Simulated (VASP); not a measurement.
## HoGe2: single point with PBE

Crystal: HoGe2.

```
Ge Ho
1.0
     2.01520    3.49069   -0.00005
    -2.01466    3.49038   -0.00024
     0.00021   -0.00018    4.33727
Ge Ho
2 1
Direct
  0.34363 0.33204 0.48525
  0.65655 0.70265 0.51861
  0.99965 0.97905 0.02073
```

| Item | Value |
| --- | --- |
| Program | VASP 6.6.1 |
| Task | single point |
| Functional | PBE |
| Potentials or basis | VASP PAW PBE potentials, release 64 (Ge_d, Ho) |
| Cutoff | 520 eV |
| k mesh | 5 × 5 × 4, shifted |
| Occupations | fermi-dirac, width 0.1 eV |
| Spin | collinear spin, ferromagnetic start |
| Starting moments | [0.0, 0.0, 4.0] μB |
| Dipole correction | no |
| Further INCAR settings | ALGO = Normal; EDIFF = 1e-06; NBANDS = 36 |

| Property | Result |
| --- | --- |
| Pressure | 11.0 GPa |
| Largest force | 2.354 eV/Å |
| Net moment | 3.40 μB per cell |
| Site moments | Ge -0.01; Ho +3.40 μB |
| Valence electrons inside the program's atomic spheres | Ge 12.58; Ho 18.58 |

Forces in eV/Å, atoms in the order of the input:
```
Ge  -1.731  0.792 -0.142
Ge   1.895 -1.194  0.723
Ho  -0.164  0.402 -0.581
```

Stress tensor (GPa, compression positive):
```
19.34 -4.79  0.56
-4.79 14.16 -0.75
 0.56 -0.75 -0.49
```

Levels at points of the mesh, in eV from the Fermi level:
Spin up:
| k point | band 22 | band 23 | band 24 | band 25 | band 26 | band 27 | band 28 | band 29 | band 30 | band 31 |
| --- | --- | --- | --- | --- | --- | --- | --- | --- | --- | --- |
| (0.00, 0.00, 0.12) | -2.26 | -2.13 | -2.08 | -2.02 | -1.49 | -0.36 | 1.04 | 1.84 | 3.36 | 3.51 |
Spin down:
| k point | band 20 | band 21 | band 22 | band 23 | band 24 | band 25 | band 26 | band 27 |
| --- | --- | --- | --- | --- | --- | --- | --- | --- |
| (0.00, 0.00, 0.12) | -0.55 | -0.45 | -0.33 | -0.30 | -0.09 | 0.80 | 0.90 | 1.07 |

Wall time 10 min on 1 thread of AMD EPYC 7R13 Processor (Zen 3), with other jobs on the host, peak memory 0.3 GiB.

Caveat: the k points lie up to 0.36 Å⁻¹ apart; the magnetic or orbital state may not be the lowest; spin-orbit coupling is left out, which moves the levels of the heavy elements; semilocal functionals describe open f shells poorly, which spoils levels, moments and volumes; forces of over 1 eV/Å act on the atoms, so gaps and moduli don't describe the material at rest. The state reached can hang on the start; a lower one may exist.
